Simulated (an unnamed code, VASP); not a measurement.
# Ti in VASP and in the unnamed code

```
CELL_PARAMETERS angstrom
0.00000 2.05515 2.04488
2.05515 0.00000 2.04488
2.05515 2.05515 0.00000
ATOMIC_POSITIONS crystal
Ti 0.00000 0.00000 0.00000
```

Change from the starting cell: strain -0.0050 x Voigt [0, 0, 1, 0, 0, 0], atoms carried along.

Alike in both runs: task single point; functional r2SCAN; k mesh 26 × 26 × 26; occupations gaussian, width 0.15 eV; no spin polarisation.

|  | VASP | unnamed code |
| --- | --- | --- |
| version | VASP 6.6.1 | unnamed code |
| potentials or method | VASP PAW PBE potentials, release 64 (Ti_sv) | scalar-relativistic, plane waves, PAW |
| plane-wave cutoff (eV) | 520 | 500 |
| valence electrons in the cell | 12 | 12 |

|  | VASP | unnamed code | unnamed code less VASP |
| --- | --- | --- | --- |
| gap on the k mesh at the Fermi level (eV) | none | none | - |
| pressure (GPa) | 1.0 | 0.6 | -0.40 |
| traceless stress, the component that is largest in VASP (GPa) | 0.11 | 0.11 | -0.001 |

VASP's potentials were made for PBE, not for r2SCAN. A gap of «none» marks a metal or a gap that the smearing closes.

Cost of the runs:

|  | VASP | unnamed code |
| --- | --- | --- |
| wall time | not given | 31 s |
| run on | 1 core | 1 thread |
| processor | virtual AMD Turin | Intel Xeon Platinum 8175M (Skylake/Cascade Lake) |
| launch command | `mpirun -np 1 vasp_std > vasp.out` | `dft run input.yaml --threads 1 --pin off --max-ram 2560MiB --backend cpu --events-out ev --progress --plain --runs-dir out` |

Each run was timed once on a shared host, so it is rough. A run may also have computed things that aren't shown. The unnamed code was a development build. These times show the scale of the cost.
